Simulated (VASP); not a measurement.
GeSe, 8 atoms in the cell. The structure is orthorhombic, space group Pnma (No. 62). Conventional cell: a = 10.790 Å, b = 3.820 Å, c = 4.380 Å, α = 90.00°, β = 90.00°, γ = 90.00°. Ge (site symmetry m) has 6 Se at 2.54 to 3.38 Å and 2 Ge at 3.37 Å within 3.4 Å. Within 3.4 Å of Se (site symmetry m) lie 6 Ge at 2.54 to 3.38 Å. 

```yaml
Program: VASP 6.6.1
Task: relaxation of cell and atoms
Functional: PBE
Dispersion: D3(BJ)
Potentials_or_basis: VASP PAW PBE potentials, release 64 (Ge_d, Se)
Cutoff: 500 eV
k_mesh: 2 × 6 × 6
Occupations: fermi-dirac, width 0.02 eV
Spin: no spin polarisation
Dipole_correction: no
Further_INCAR_settings: ALGO = Normal; EDIFF = 1e-07; IBRION = 2; EDIFFG = -0.005; NSW = 80; ISIF = 3
```

Potentials or basis: VASP PAW PBE potentials, release 64 (Ge_d, Se).

Command:

```console
$ cat potpaw_PBE.64/Ge_d/POTCAR potpaw_PBE.64/Se/POTCAR > POTCAR
$ mpirun -np 1 vasp_std > vasp.out
```

Hardware: 1 thread of Intel(R) Xeon(R) 6975P-C (Granite Rapids), on a shared host.

Estimate the wall time of this run.

Wall time 37 min on 1 thread of Intel(R) Xeon(R) 6975P-C (Granite Rapids), on a shared host, peak memory 0.4 GiB. Counts: scf iterations 237, k points 32, ion steps 34.
